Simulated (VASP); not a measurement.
# CoRuC4N4 (P4/mmm) in VASP: single point with PBE

Aim: the single point of CoRuC4N4 with PBE.

All numbers are computed with VASP 6.6.1; they aren't measurements. Logs are shortened: lines on timing, memory, paths and dates and some standing lists are left out, and cuts for length are marked.

### 1 The cell of the first run

It takes space group P4/mmm (No. 123, tetragonal). The conventional cell has a = 7.075 Å, b = 7.075 Å, c = 3.117 Å, α = 90.00°, β = 90.00°, γ = 90.00°. Co (site symmetry 4/mmm) has 4 N at 1.83 Å within 2.4 Å. Ru (site symmetry 4/mmm) has 4 C at 2.00 Å within 2.7 Å. Within 1.6 Å of C (site symmetry m2m) lie 1 N at 1.17 Å. Within 1.6 Å of N (site symmetry m2m) lie 1 C at 1.17 Å.

### 2 Single point, PBE, collinear spin, ferrimagnetic start

File INCAR:

```
PREC = Accurate ; ENCUT = 520
EDIFF = 1E-6 ; ISMEAR = 0
SIGMA = 0.1 ; LREAL = F
LASPH = T ; NELM = 150
ALGO = Normal ; ISIF = 2
LWAVE = F ; LCHARG = F
ISPIN = 2 ; MAGMOM = -3 1 0 0 0 0 0 0 0 0
LORBIT = 11 ; LMAXMIX = 4
GGA = PE ; NBANDS = 44
```

File KPOINTS:

```
regular mesh
0
Gamma
  4 4 6
```

File POSCAR:

```
CoRuC4N4
1.0
    7.0747771739      0.0000000000      0.0000000000
    0.0000000000      7.0747771739      0.0000000000
    0.0000000000      0.0000000000      3.1166195204
Co Ru C N
1 1 4 4
Direct
    0.5000000000      0.5000000000      0.0000000000
    0.0000000000      0.0000000000      0.0000000000
    0.1999986214      0.8000013786      0.0000000000
    0.8000013786      0.1999986214      0.0000000000
    0.1999986214      0.1999986214      0.0000000000
    0.8000013786      0.8000013786      0.0000000000
    0.3173488757      0.6826511243      0.0000000000
    0.6826511243      0.3173488757      0.0000000000
    0.3173488757      0.3173488757      0.0000000000
    0.6826511243      0.6826511243      0.0000000000
```

Potentials or basis: VASP PAW PBE potentials, release 64 (Co, Ru_pv, C, N).

Started as:

```bash
$ cat potpaw_PBE.64/Co/POTCAR potpaw_PBE.64/Ru_pv/POTCAR potpaw_PBE.64/C/POTCAR potpaw_PBE.64/N/POTCAR > POTCAR
$ mpirun -np 1 vasp_std > vasp.out
```

OUTCAR:

```text
PREC = Accurate
   ENCUT = 520
   EDIFF = 1E-6
   ISMEAR = 0
   LREAL = F
   LASPH = T
   NELM = 150
   ISIF = 2
   ISPIN = 2
   LORBIT = 11
   GGA = PE

 ion  position               nearest neighbor table
   1  0.500  0.500  0.000-   7 1.83   8 1.83   9 1.83  10 1.83
   2  0.000  0.000  0.000-   3 2.00   4 2.00   5 2.00   6 2.00
   3  0.200  0.800  0.000-   7 1.17   2 2.00
   4  0.800  0.200  0.000-   8 1.17   2 2.00
   5  0.200  0.200  0.000-   9 1.17   2 2.00
   6  0.800  0.800  0.000-  10 1.17   2 2.00
   7  0.317  0.683  0.000-   3 1.17   1 1.83
   8  0.683  0.317  0.000-   4 1.17   1 1.83
   9  0.317  0.317  0.000-   5 1.17   1 1.83
  10  0.683  0.683  0.000-   6 1.17   1 1.83

  LATTYP: Found a simple tetragonal cell.
 ALAT       =     7.0747771739
 C/A-ratio  =     0.4405254673

  Lattice vectors:

 A1 = (   7.0747771739,   0.0000000000,   0.0000000000)
 A2 = (   0.0000000000,   7.0747771739,   0.0000000000)
 A3 = (   0.0000000000,   0.0000000000,   3.1166195204)

Analysis of symmetry for initial positions (statically):
=====================================================================
 Subroutine PRICEL returns:
 Original cell was already a primitive cell.

 Routine SETGRP: Setting up the symmetry group for a
 simple tetragonal supercell.

 Subroutine GETGRP returns: Found 16 space group operations
 (whereof 16 operations were pure point group operations)
 out of a pool of 16 trial point group operations.

The static configuration has the point symmetry D_4h.

Analysis of symmetry for dynamics (positions and initial velocities):
=====================================================================
 Subroutine PRICEL returns:
 Original cell was already a primitive cell.

 Routine SETGRP: Setting up the symmetry group for a
 simple tetragonal supercell.

 Subroutine GETGRP returns: Found 16 space group operations
 (whereof 16 operations were pure point group operations)
 out of a pool of 16 trial point group operations.

The dynamic configuration has the point symmetry D_4h.

Analysis of structural, dynamic, and magnetic symmetry:
=====================================================================
 Subroutine PRICEL returns:
 Original cell was already a primitive cell.

 Routine SETGRP: Setting up the symmetry group for a
 simple tetragonal supercell.

 Subroutine GETGRP returns: Found 16 space group operations
 (whereof 16 operations were pure point group operations)
 out of a pool of 16 trial point group operations.

The overall configuration has the point symmetry D_4h.

 Subroutine INISYM returns: Found 16 space group operations
 (whereof 16 operations are pure point group operations),
 and found     1 'primitive' translations

----------------------------------------------------------------------------------------

                                     Primitive cell

  volume of cell :     155.9945

  direct lattice vectors                    reciprocal lattice vectors
     7.074777174  0.000000000  0.000000000     0.141347208  0.000000000  0.000000000
     0.000000000  7.074777174  0.000000000     0.000000000  0.141347208  0.000000000
     0.000000000  0.000000000  3.116619520     0.000000000  0.000000000  0.320860469

  length of vectors
     7.074777174  7.074777174  3.116619520     0.141347208  0.141347208  0.320860469

  position of ions in fractional coordinates (direct lattice)
     0.500000000  0.500000000  0.000000000
     0.000000000  0.000000000  0.000000000
     0.199998621  0.800001379  0.000000000
     0.800001379  0.199998621  0.000000000
     0.199998621  0.199998621  0.000000000
     0.800001379  0.800001379  0.000000000
     0.317348876  0.682651124  0.000000000
     0.682651124  0.317348876  0.000000000
     0.317348876  0.317348876  0.000000000
     0.682651124  0.682651124  0.000000000

  ion indices of the primitive-cell ions
   primitive index   ion index
                 1           1
[... 61 lines left out ...]
  0.500000  0.500000  0.500000      1.000000
   k-points           NKPTS =     24   k-points in BZ     NKDIM =     24   number of bands    NBANDS=     44
   number of dos      NEDOS =    301   number of ions     NIONS =     10
   total plane-waves  NPLWV =  69984
   dimension x,y,z NGX =    54 NGY =   54 NGZ =   24
   dimension x,y,z NGXF=   108 NGYF=  108 NGZF=   48
   ions per type =               1   1   4   4
   NGX,Y,Z   is equivalent  to a cutoff of  12.69, 12.69, 12.80 a.u.
   NGXF,Y,Z  is equivalent  to a cutoff of  25.38, 25.38, 25.60 a.u.
 SYSTEM =  unknown system
   PREC   = accura    normal or accurate (medium, high low for compatibility)
   ISTART =      0    job   : 0-new  1-cont  2-samecut
   ICHARG =      2    charge: 1-file 2-atom 10-const
   ISPIN  =      2    spin polarized calculation?
   LNONCOLLINEAR =      F non collinear calculations
   LSORBIT =      F    spin-orbit coupling
   LASPH  =      T    aspherical Exc in radial PAW
   ENCUT  =  520.0 eV  38.22 Ry    6.18 a.u.  13.15 13.15  5.79*2*pi/ulx,y,z
   NELM   =    150;   NELMIN=  2; NELMDL= -5     # of ELM steps
   EDIFF  = 0.1E-05   stopping-criterion for ELM
   LREAL  =      F    real-space projection
[... 7 lines left out ...]
   TEBEG  =    0.0;   TEEND  =   0.0 temperature during run
   PSTRESS=    0.0 pullay stress
   NELECT =      59.0000    total number of electrons
   NUPDOWN=      -1.0000    fix difference up-down
   EMIN   =  10.00;   EMAX   =-10.00  energy-range for DOS
   EFERMI =   0.00;   METHOD = LEGACY
   ISMEAR =     0;   SIGMA  =   0.10  broadening in eV -4-tet -1-fermi 0-gaus
   EFERMI_NEDOS =   21; number of points for ismear=-14 and -15
   IALGO  =     38    algorithm
   IMIX   =      4    mixing-type and parameters
     AMIX     =   0.40;   BMIX     =  1.00
     AMIX_MAG =   1.60;   BMIX_MAG =  1.00
  volume/ion in A,a.u.               =      15.60       105.27
  Fermi-wavevector in a.u.,A,eV,Ry     =   1.183920  2.237285 19.070835  1.401667
  Thomas-Fermi vector in A             =   2.320145
   LORBIT       =     11    0 simple, 1 ext, 2 COOP (PROOUT), +10 PAW based schemes
   GGA     = PE    functional components
   LHFCALC =     F    Hartree Fock is set to
   AEXX    =    0.0000 exact exchange contribution
   IVDW    =     0    specifies the selected vdW correction
   LEPSILON=     F    determine dielectric tensor
   LRPA    =     F    only Hartree local field effects (RPA)
 spin polarized calculation
 Gauss-broadening in eV      SIGMA  =   0.10
  energy-cutoff  :      520.00
  volume of cell :      155.99
 maximum number of plane-waves:      4232
 NGX is ok and might be reduce to    54

 number of electron      58.9999988 magnetization      -2.0087436

 Free energy of the ion-electron system (eV)
  ---------------------------------------------------
  ext. energy  EPLUGINS =         0.00000000
  ---------------------------------------------------
  free energy    TOTEN  =       -81.96330472 eV

  energy without entropy =      -81.93509892  energy(sigma->0) =      -81.94920182

 E-fermi :   0.3862     XC(G=0):  -8.5265

 val. band max:        0.3792924010   @ k =   0.2500   0.0000   0.0000
 cond. band min:       0.3994055150   @ k =   0.2500   0.2500   0.3333
 fundamental gap:      0.0201131139
 Fermi energy:         0.3862191059

 spin component 1

 k-point     1 :       0.0000    0.0000    0.0000
  band No.  band energies     occupation
      1     -41.5905      1.00000
      2     -41.5905      1.00000
      3     -41.3988      1.00000
      4     -17.1144      1.00000
      5     -16.8267      1.00000
      6     -16.8267      1.00000
[... 1045 lines left out ...]
     40       6.8643      0.00000
     41       7.1099      0.00000
 Fermi energy:         0.3862191059

 spin component 2

 k-point     1 :       0.0000    0.0000    0.0000
  band No.  band energies     occupation
      1     -42.1083      1.00000
      2     -42.1083      1.00000
      3     -42.0178      1.00000
      4     -17.1898      1.00000
      5     -16.9014      1.00000
      6     -16.9014      1.00000
[... 1045 lines left out ...]
     40       6.8024      0.00000
     41       6.9985      0.00000
 [bands above 41 left out]

------------------------ aborting loop because EDIFF is reached ----------------------------------------

  FORCE on cell =-STRESS in cart. coord.  units (eV):
  Direction    XX          YY          ZZ          XY          YZ          ZX
  --------------------------------------------------------------------------------------
  -------------------------------------------------------------------------------------
  Total        0.1980824      0.1980824     -0.3802841      0.0000000      0.0000000      0.0000000
  in kB        2.0344510      2.0344510     -3.9057950      0.0000000      0.0000000      0.0000000
  external PRESSURE =       0.0543690 kB  Pullay stress =       0.0000000 kB

 VOLUME and BASIS-vectors are now :
 -----------------------------------------------------------------------------
  energy-cutoff  :      520.00
  volume of cell :      155.99
      direct lattice vectors                 reciprocal lattice vectors
     7.074777174  0.000000000  0.000000000     0.141347208  0.000000000  0.000000000
     0.000000000  7.074777174  0.000000000     0.000000000  0.141347208  0.000000000
     0.000000000  0.000000000  3.116619520     0.000000000  0.000000000  0.320860469

 POSITION                                       TOTAL-FORCE (eV/Angst)
 -----------------------------------------------------------------------------------
      3.53739      3.53739      0.00000         0.000000      0.000000      0.000000
      0.00000      0.00000      0.00000         0.000000      0.000000      0.000000
      1.41495      5.65983      0.00000        -0.205004      0.205004      0.000000
      5.65983      1.41495      0.00000         0.205004     -0.205004     -0.000000
      1.41495      1.41495      0.00000        -0.205004     -0.205004     -0.000000
      5.65983      5.65983      0.00000         0.205004      0.205004      0.000000
      2.24517      4.82960      0.00000         0.218255     -0.218255      0.000000
      4.82960      2.24517      0.00000        -0.218255      0.218255     -0.000000
      2.24517      2.24517      0.00000         0.218255      0.218255      0.000000
      4.82960      4.82960      0.00000        -0.218255     -0.218255      0.000000
 -----------------------------------------------------------------------------------
    total drift:                                0.000000      0.000000     -0.000000

  FREE ENERGIE OF THE ION-ELECTRON SYSTEM (eV)
  ---------------------------------------------------
  free  energy   TOTEN  =       -81.9633047210 eV

  energy  without entropy=      -81.9350989162  energy(sigma->0) =      -81.94920182

 total charge

# of ion       s       p       d       tot
------------------------------------------
    1        0.472   0.697   7.270   8.439
    2        0.366   6.365   5.909  12.640
    3        0.953   1.626   0.000   2.579
    4        0.953   1.626   0.000   2.579
    5        0.953   1.626   0.000   2.579
    6        0.953   1.626   0.000   2.579
    7        1.292   2.618   0.000   3.910
    8        1.292   2.618   0.000   3.910
    9        1.292   2.618   0.000   3.910
   10        1.292   2.618   0.000   3.910
--------------------------------------------------
tot          9.817  24.040  13.178  47.035

 magnetization (x)

# of ion       s       p       d       tot
------------------------------------------
    1       -0.020  -0.002  -1.053  -1.074
    2       -0.002  -0.003  -0.724  -0.729
    3        0.003   0.011   0.000   0.013
    4        0.003   0.011   0.000   0.013
    5        0.003   0.011   0.000   0.013
    6        0.003   0.011   0.000   0.013
    7        0.001  -0.043   0.000  -0.043
    8        0.001  -0.043   0.000  -0.043
    9        0.001  -0.043   0.000  -0.043
   10        0.001  -0.043   0.000  -0.043
--------------------------------------------------
tot         -0.008  -0.136  -1.777  -1.921
```

Run time: 11 min. Hardware: 1 thread of Intel Xeon (Emerald Rapids), shared host; peak memory 0.46 GiB.

Results:

```
Free energy                                           : -81.9633 eV
Pressure                                              : 0.0 GPa
Largest force                                         : 0.309 eV/Å
Net moment                                            : -2.01 μB per cell
Site moments                                          : Co -1.07; Ru -0.73; C +0.01; N -0.04 μB
Valence electrons inside the program's atomic spheres : Co 8.44; Ru 12.64; C 2.58; N 3.91
```

Forces in eV/Å, atoms in the order of the input:
```
Co   0.000  0.000  0.000
Ru   0.000  0.000  0.000
C   -0.205  0.205  0.000
C    0.205 -0.205  0.000
C   -0.205 -0.205  0.000
C    0.205  0.205  0.000
N    0.218 -0.218  0.000
N   -0.218  0.218  0.000
N    0.218  0.218  0.000
N   -0.218 -0.218  0.000
```

Caveat: a cell with one magnetic atom can't hold antiferromagnetic order, which such compounds often take.
